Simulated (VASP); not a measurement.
# HgTe (Amm2) in VASP: single point with PBEsol

Aim: the single point of HgTe with PBEsol.

All numbers are computed with VASP 6.6.1; they aren't measurements. Logs are shortened: lines on timing, memory, paths and dates and some standing lists are left out, and cuts for length are marked.

**1. The cell of the first run**

The typed cell holds 4 atoms: a = 4.242 Å, b = 4.242 Å, c = 6.009 Å, α = 90.00°, β = 90.00°, γ = 90.01°.

**2. Single point, PBEsol (atoms displaced along a vibrational mode)**

The input, INCAR:

```
PREC = Accurate ; ENCUT = 520
EDIFF = 1E-7 ; ISMEAR = 0
SIGMA = 0.15 ; LREAL = F
LASPH = T ; NELM = 100
ALGO = Normal ; ISIF = 2
LWAVE = F ; LCHARG = F
GGA = PS ; NBANDS = 26
```

The input, KPOINTS:

```
Automatic mesh
0
Gamma
  12 12 8
```

The input, POSCAR:

```
HgTe
1.0
    2.9995453784     -3.0001352822      0.0000000000
    2.9995453784      3.0001352822      0.0000000000
    0.0000000000      0.0000000000      6.0086701413
Hg Te
2 2
Direct
    0.2392167614      0.7607832386      0.7500000000
    0.7395802916      0.2604197084      0.2500000000
    0.7665326226      0.2334673774      0.7500000000
    0.2667992076      0.7332007924      0.2500000000
```

Potentials or basis: VASP PAW PBE potentials, release 64 (Hg, Te).

Launch:

```console
cat potpaw_PBE.64/Hg/POTCAR potpaw_PBE.64/Te/POTCAR > POTCAR
mpirun -np 1 vasp_std > vasp.out
```

OUTCAR:

```text
PREC = Accurate
   ENCUT = 520
   EDIFF = 1E-7
   ISMEAR = 0
   LREAL = F
   LASPH = T
   NELM = 100
   ISIF = 2
   GGA = PS

 ion  position               nearest neighbor table
   1  0.239  0.761  0.750-   3 2.84   3 3.00   3 3.00   4 3.01   4 3.01   3 3.16
   2  0.740  0.260  0.250-   4 2.84   4 3.00   4 3.00   3 3.01   3 3.01   4 3.16
   3  0.767  0.233  0.750-   1 2.84   1 3.00   1 3.00   2 3.01   2 3.01   1 3.16
   4  0.267  0.733  0.250-   2 2.84   2 3.00   2 3.00   1 3.01   1 3.01   2 3.16

  LATTYP: Found a base centered orthorhombic cell.
 ALAT       =     5.9990907568
 B/A-ratio  =     1.0001966644
 C/A-ratio  =     1.0015968061

  Lattice vectors:

 A1 = (   2.9995453784,  -3.0001352822,   0.0000000000)
 A2 = (   2.9995453784,   3.0001352822,   0.0000000000)
 A3 = (   0.0000000000,   0.0000000000,   6.0086701413)

Analysis of symmetry for initial positions (statically):
=====================================================================
 Subroutine PRICEL returns:
 Original cell was already a primitive cell.

 Routine SETGRP: Setting up the symmetry group for a
 base centered orthorhombic supercell.

 Subroutine GETGRP returns: Found  4 space group operations
 (whereof  2 operations were pure point group operations)
 out of a pool of  8 trial point group operations.

The static configuration has the point symmetry C_1h.
 The point group associated with its full space group is C_2v.

Analysis of symmetry for dynamics (positions and initial velocities):
=====================================================================
 Subroutine PRICEL returns:
 Original cell was already a primitive cell.

 Routine SETGRP: Setting up the symmetry group for a
 base centered orthorhombic supercell.

 Subroutine GETGRP returns: Found  4 space group operations
 (whereof  2 operations were pure point group operations)
 out of a pool of  8 trial point group operations.

The dynamic configuration has the point symmetry C_1h.
 The point group associated with its full space group is C_2v.

 Subroutine INISYM returns: Found  4 space group operations
 (whereof  2 operations are pure point group operations),
 and found     1 'primitive' translations

----------------------------------------------------------------------------------------

                                     Primitive cell

  volume of cell :     108.1445

  direct lattice vectors                    reciprocal lattice vectors
     2.999545378 -3.000135282  0.000000000     0.166691927 -0.166659151  0.000000000
     2.999545378  3.000135282  0.000000000     0.166691927  0.166659151  0.000000000
     0.000000000  0.000000000  6.008670141     0.000000000  0.000000000  0.166426177

  length of vectors
     4.242414901  4.242414901  6.008670141     0.235714809  0.235714809  0.166426177

  position of ions in fractional coordinates (direct lattice)
     0.239216761  0.760783239  0.750000000
     0.739580292  0.260419708  0.250000000
     0.766532623  0.233467377  0.750000000
     0.266799208  0.733200792  0.250000000

  ion indices of the primitive-cell ions
   primitive index   ion index
                 1           1
                 2           2
                 3           3
                 4           4

----------------------------------------------------------------------------------------

 KPOINTS: Automatic mesh

Automatic generation of k-mesh.
 Grid dimensions read from file:
 generate k-points for:   12   12    8

 Generating k-lattice:

  Cartesian coordinates                     Fractional coordinates (reciprocal lattice)
     0.013890994 -0.013888263  0.000000000     0.083333333  0.000000000  0.000000000
     0.013890994  0.013888263  0.000000000     0.000000000  0.083333333  0.000000000
     0.000000000  0.000000000  0.020803272     0.000000000  0.000000000  0.125000000

  Length of vectors
     0.019642901  0.019642901  0.020803272

  Shift w.r.t. Gamma in fractional coordinates (k-lattice)
     0.000000000  0.000000000  0.000000000

 Subroutine IBZKPT returns following result:
 ===========================================

 Found    215 irreducible k-points:

 Following reciprocal coordinates:
            Coordinates               Weight
  0.000000  0.000000  0.000000      1.000000
  0.083333 -0.000000  0.000000      4.000000
  0.166667  0.000000  0.000000      4.000000
  0.250000  0.000000  0.000000      4.000000
  0.333333 -0.000000  0.000000      4.000000
  0.416667  0.000000  0.000000      4.000000
[... 16 lines left out ...]
  0.500000  0.166667  0.000000      4.000000
 -0.416667  0.166667  0.000000      4.000000
 [... further k-points ...]
   k-points           NKPTS =    215   k-points in BZ     NKDIM =    215   number of bands    NBANDS=     26
   number of dos      NEDOS =    301   number of ions     NIONS =      4
   total plane-waves  NPLWV =  49152
   dimension x,y,z NGX =    32 NGY =   32 NGZ =   48
   dimension x,y,z NGXF=    64 NGYF=   64 NGZF=   96
   ions per type =               2   2
   NGX,Y,Z   is equivalent  to a cutoff of  12.54, 12.54, 13.28 a.u.
   NGXF,Y,Z  is equivalent  to a cutoff of  25.08, 25.08, 26.56 a.u.
 SYSTEM =  unknown system
   PREC   = accura    normal or accurate (medium, high low for compatibility)
   ISTART =      0    job   : 0-new  1-cont  2-samecut
   ICHARG =      2    charge: 1-file 2-atom 10-const
   ISPIN  =      1    spin polarized calculation?
   LNONCOLLINEAR =      F non collinear calculations
   LSORBIT =      F    spin-orbit coupling
   LASPH  =      T    aspherical Exc in radial PAW
   ENCUT  =  520.0 eV  38.22 Ry    6.18 a.u.   7.89  7.89 11.17*2*pi/ulx,y,z
   NELM   =    100;   NELMIN=  2; NELMDL= -5     # of ELM steps
   EDIFF  = 0.1E-06   stopping-criterion for ELM
   LREAL  =      F    real-space projection
   EDIFFG = 0.1E-05   stopping-criterion for IOM
   NSW    =      0    number of steps for IOM
   IBRION =     -1    ionic relax: 0-MD 1-quasi-New 2-CG
   NFREE  =      0    steps in history (QN), initial steepest desc. (CG)
   ISIF   =      2    stress and relaxation
   ISYM   =      2    0-nonsym 1-usesym 2-fastsym
   POTIM  = 0.5000    time-step for ionic-motion
   TEBEG  =    0.0;   TEEND  =   0.0 temperature during run
   PSTRESS=    0.0 pullay stress
   NELECT =      36.0000    total number of electrons
   NUPDOWN=      -1.0000    fix difference up-down
   EMIN   =  10.00;   EMAX   =-10.00  energy-range for DOS
   EFERMI =   0.00;   METHOD = LEGACY
   ISMEAR =     0;   SIGMA  =   0.15  broadening in eV -4-tet -1-fermi 0-gaus
   EFERMI_NEDOS =   21; number of points for ismear=-14 and -15
   IALGO  =     38    algorithm
   IMIX   =      4    mixing-type and parameters
     AMIX     =   0.40;   BMIX     =  1.00
     AMIX_MAG =   1.60;   BMIX_MAG =  1.00
  volume/ion in A,a.u.               =      27.04       182.45
  Fermi-wavevector in a.u.,A,eV,Ry     =   1.134595  2.144073 17.514853  1.287305
  Thomas-Fermi vector in A             =   2.271299
   LORBIT       =      0    0 simple, 1 ext, 2 COOP (PROOUT), +10 PAW based schemes
   GGA     = PS    functional components
   LHFCALC =     F    Hartree Fock is set to
   AEXX    =    0.0000 exact exchange contribution
   IVDW    =     0    specifies the selected vdW correction
   LEPSILON=     F    determine dielectric tensor
   LRPA    =     F    only Hartree local field effects (RPA)
 non-spin polarized calculation
 Gauss-broadening in eV      SIGMA  =   0.15
  energy-cutoff  :      520.00
  volume of cell :      108.14
 maximum number of plane-waves:      2950
   NGX = 15   NGY = 15   NGZ = 23

 number of electron      36.0000000 magnetization

 Free energy of the ion-electron system (eV)
  ---------------------------------------------------
  ext. energy  EPLUGINS =         0.00000000
  ---------------------------------------------------
  free energy    TOTEN  =        -8.34703649 eV

  energy without entropy =       -8.31869560  energy(sigma->0) =       -8.33286605

 E-fermi :   4.7665     XC(G=0): -10.2697

 val. band max:        4.7526295636   @ k =   0.5000   0.3333   0.2500
 cond. band min:       4.7687096473   @ k =   0.5000   0.3333   0.2500
 fundamental gap:      0.0160800837
 Fermi energy:         4.7665347817

 k-point     1 :       0.0000    0.0000    0.0000
  band No.  band energies     occupation
      1      -7.6406      2.00000
      2      -6.4980      2.00000
      3      -2.2212      2.00000
      4      -2.1502      2.00000
      5      -2.0808      2.00000
      6      -2.0526      2.00000
[... 18 lines left out ...]
     25      12.6505      0.00000
     26      12.9222      0.00000

 k-point     2 :       0.0833   -0.0000    0.0000
  band No.  band energies     occupation
      1      -7.5965      2.00000
      2      -6.4758      2.00000
      3      -2.2191      2.00000
      4      -2.1732      2.00000
      5      -2.0947      2.00000
      6      -2.0545      2.00000
[... 18 lines left out ...]
     25      12.2241      0.00000
     26      12.9892      0.00000

 k-point     3 :       0.1667    0.0000    0.0000
  band No.  band energies     occupation
      1      -7.4674      2.00000
      2      -6.4167      2.00000
      3      -2.2372      2.00000
      4      -2.2308      2.00000
      5      -2.1365      2.00000
      6      -2.1215      2.00000
[... 18 lines left out ...]
     25      12.3555      0.00000
     26      13.0301      0.00000

 k-point     4 :       0.2500    0.0000    0.0000
  band No.  band energies     occupation
      1      -7.2642      2.00000
      2      -6.3456      2.00000
      3      -2.3223      2.00000
      4      -2.3026      2.00000
      5      -2.2103      2.00000
      6      -2.1744      2.00000
[... 18 lines left out ...]
     25      12.0424      0.00000
     26      12.5680      0.00000
[... 496 lines left out ...]
      1      -6.6934      2.00000
      2      -6.3642      2.00000
      3      -2.3968      2.00000
      4      -2.3596      2.00000
      5      -2.2544      2.00000
      6      -2.1958      2.00000
[... 18 lines left out ...]
     25      11.6230      0.00000
     26      12.2439      0.00000

 k-point    23 :       0.5000    0.1667    0.0000
  band No.  band energies     occupation
      1      -6.4954      2.00000
      2      -6.4930      2.00000
      3      -2.3684      2.00000
      4      -2.3527      2.00000
      5      -2.2819      2.00000
      6      -2.2800      2.00000
[... 18 lines left out ...]
     25      11.9698      0.00000
     26      12.0161      0.00000

 k-point    24 :      -0.4167    0.1667    0.0000
  band No.  band energies     occupation
      1      -6.6891      2.00000
      2      -6.3632      2.00000
      3      -2.4501      2.00000
      4      -2.4196      2.00000
      5      -2.2055      2.00000
      6      -2.1791      2.00000
[... 18 lines left out ...]
     25      11.6299      0.00000
     26      12.1650      0.00000

 [... further k-points ...]

------------------------ aborting loop because EDIFF is reached ----------------------------------------

  FORCE on cell =-STRESS in cart. coord.  units (eV):
  Direction    XX          YY          ZZ          XY          YZ          ZX
  --------------------------------------------------------------------------------------
  -------------------------------------------------------------------------------------
  Total        0.1569436      1.4746888      0.0948868      0.0000000      0.0000000      0.0000000
  in kB        2.3251418     21.8477310      1.4057625      0.0000000      0.0000000      0.0000000
  external PRESSURE =       8.5262117 kB  Pullay stress =       0.0000000 kB

 VOLUME and BASIS-vectors are now :
 -----------------------------------------------------------------------------
  energy-cutoff  :      520.00
  volume of cell :      108.14
      direct lattice vectors                 reciprocal lattice vectors
     2.999545378 -3.000135282  0.000000000     0.166691927 -0.166659151  0.000000000
     2.999545378  3.000135282  0.000000000     0.166691927  0.166659151  0.000000000
     0.000000000  0.000000000  6.008670141     0.000000000  0.000000000  0.166426177

 POSITION                                       TOTAL-FORCE (eV/Angst)
 -----------------------------------------------------------------------------------
      2.99955      1.56477      4.50650         0.000000     -0.445441      0.000000
      2.99955     -1.43755      1.50217         0.000000     -0.443839      0.000000
      2.99955     -1.59927      4.50650         0.000000      0.444671      0.000000
      2.99955      1.39927      1.50217         0.000000      0.444609      0.000000
 -----------------------------------------------------------------------------------
    total drift:                                0.000000      0.000559     -0.000000

  FREE ENERGIE OF THE ION-ELECTRON SYSTEM (eV)
  ---------------------------------------------------
  free  energy   TOTEN  =        -8.3470364931 eV

  energy  without entropy=       -8.3186956045  energy(sigma->0) =       -8.33286605
```

Wall time 3 min (1 thread of Intel Xeon 6975P-C (Granite Rapids), shared host); peak memory 0.61 GiB.

Results:

```yaml
Free_energy: -8.3470 eV
Pressure: 0.9 GPa
Largest_force: 0.445 eV/Å
Band_gap_on_the_k_mesh: zero (bands 18 and 19 overlap by 2.72 eV)
```

Forces on the atoms (eV/Å):
```
Hg   0.000 -0.445  0.000
Hg   0.000 -0.444  0.000
Te   0.000  0.445  0.000
Te   0.000  0.445  0.000
```

Stress tensor (GPa, compression positive):
```
0.23 0.00 0.00
0.00 2.18 0.00
0.00 0.00 0.14
```

Levels at points of the mesh, in eV from the Fermi level:
```tsv
k point	band 15	band 16	band 17	band 18	band 19	band 20	band 21	band 22
(0.00, 0.00, 0.00)	-2.40	-2.26	-0.88	-0.71	-0.70	-0.62	4.64	7.27
(0.50, 0.00, 0.00)	-2.56	-2.56	0.06	0.06	2.18	2.18	4.46	4.46
(0.50, 0.50, 0.00)	-2.99	-2.68	-2.46	-2.45	-2.40	-2.27	4.63	4.71
(0.00, 0.00, 0.50)	-1.58	-1.58	-1.53	-1.53	0.90	0.90	5.35	5.36
(0.50, 0.00, 0.50)	0.27	0.27	0.32	0.32	2.52	2.53	3.88	3.88
(0.50, 0.50, 0.50)	-3.54	-3.54	-3.41	-3.41	1.94	1.94	4.70	4.70
```

Caveat: the cell differs from its parent crystal (atoms displaced along a vibrational mode); the PAW data sets were made with another functional, which shifts forces and pressure a little; spin-orbit coupling is left out, which moves the levels of the heavy elements.
